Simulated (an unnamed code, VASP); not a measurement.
**One calculation of GaSb, two programs**

The input INCAR:

```
PREC = Accurate
ENCUT = 520
EDIFF = 1E-7
ISMEAR = -1
SIGMA = 0.08
LREAL = F
LASPH = T
NELM = 80
ALGO = Normal
ISIF = 2
LWAVE = F
LCHARG = F
GGA = PE
NBANDS = 16
```

The input KPOINTS:

```
Automatic mesh
0
Gamma
  12 12 12
```

Contents of POSCAR:

```
GaSb
1.0
    0.0000000000      3.0590000000      3.0590000000
    3.0590000000      0.0000000000      3.0590000000
    3.0590000000      3.0590000000      0.0000000000
Ga Sb
1 1
Direct
    0.0000000000      0.0000000000      0.0000000000
    0.7500000000      0.7500000000      0.7500000000
```

Input for the unnamed code:

```yaml
crystal:
  lattice:
    - [0.0, 3.059, 3.059]
    - [3.059, 0.0, 3.059]
    - [3.059, 3.059, 0.0]
  atoms:
    - { symbol: Ga, position: [0.0, 0.0, 0.0] }
    - { symbol: Sb, position: [0.75, 0.75, 0.75] }
kpoints:
  mp_grid: { grid: [12, 12, 12] }
scf:
  occupations: { method: fermi_dirac, width: 0.08 }
hamiltonian:
  xc: pbe
  pseudopotentials: { kind: all_electron, lapw: { basis_error: 0.003 } }
output:
  forces: true
  stress: true
  eigenvalues: true
```

Alike in both runs: task single point; functional PBE; k mesh 12 × 12 × 12; occupations fermi-dirac, width 0.08 eV; no spin polarisation.

```csv
,VASP,unnamed code
version,VASP 6.6.1,unnamed code
potentials or method,"VASP PAW PBE potentials, release 64 (Ga_d, Sb), cutoff 520 eV","all-electron LAPW, scalar-relativistic"
```

The unnamed code gave:

| Item | Value |
| --- | --- |
| pressure (GPa) | 2.3 |

Q: What did VASP give for the same quantities?

A: Pressure (GPa): 2.4.

The unnamed code ran all-electron here, and VASP with PAW potentials.

Spin-orbit coupling is off throughout.

How long it took:

- unnamed code: 31 s of wall time on 1 thread of an Arm Neoverse V2, started by `dft run input.yaml --threads 1 --pin off --max-ram 2048MiB --backend cpu --events-out ev --progress --plain --runs-dir out`.

Each run was timed once on a shared host, so it is rough. A run may also have computed things that aren't shown. The unnamed code was a development build. These times show the scale of the cost.
